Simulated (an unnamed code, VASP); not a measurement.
## One calculation of MgO, two programs

```
Mg O
1.0
     3.33300    0.00000    0.00000
    -1.66650    2.88646    0.00000
     0.00000    0.00000   28.00000
Mg O
1 1
Direct
  0.33333 0.66667 0.50511
  0.66667 0.33333 0.49489
```

Alike in both runs: task single point; functional LDA; k mesh 9 × 9 × 1; occupations gaussian, width 0.02 eV; no spin polarisation.

|  | VASP | unnamed code |
| --- | --- | --- |
| version | VASP 6.6.1 | unnamed code |
| potentials or method | VASP PAW LDA potentials, release 64 (Mg, O) | scalar-relativistic, plane waves, PAW |
| plane-wave cutoff (eV) | 520 | 420 |
| valence electrons in the cell | 8 | 16 |

```csv
,VASP,unnamed code,unnamed code less VASP
gap on the k mesh at the Fermi level (eV),2.66,2.67,+0.014
least direct gap on the mesh (eV),2.92,2.93,+0.012
rms of the force components (eV/Å),0.912,0.897,-0.0157
```

The unnamed code warns that its potentials were made for another functional, while VASP's fit it. LDA's correlation is that of Perdew and Zunger in VASP and of Perdew and Wang (1992) in the unnamed code. Atom by atom the forces differ by 0.016 eV/Å (rms over components). VASP's potentials hold 8 valence electrons a cell and the unnamed code's 16, so a difference there can come from the potentials and not from the codes.

Time and hardware:

|  | VASP | unnamed code |
| --- | --- | --- |
| wall time | not given | 3.4 s |
| run on | 1 core | 1 thread |
| processor | Intel Xeon Platinum 8259CL (Skylake/Cascade Lake) | Intel Xeon Platinum 8488C (Sapphire Rapids) |
| launch command | `mpirun -np 1 vasp_std > vasp.out` | `dft run input.yaml --threads 1 --pin off --max-ram 3072MiB --backend cpu --events-out ev --progress --plain --runs-dir out` |

Each run was timed once on a shared host, so it is rough. A time includes anything else that the run computed. The unnamed code was a development build. These times show the scale of the cost.
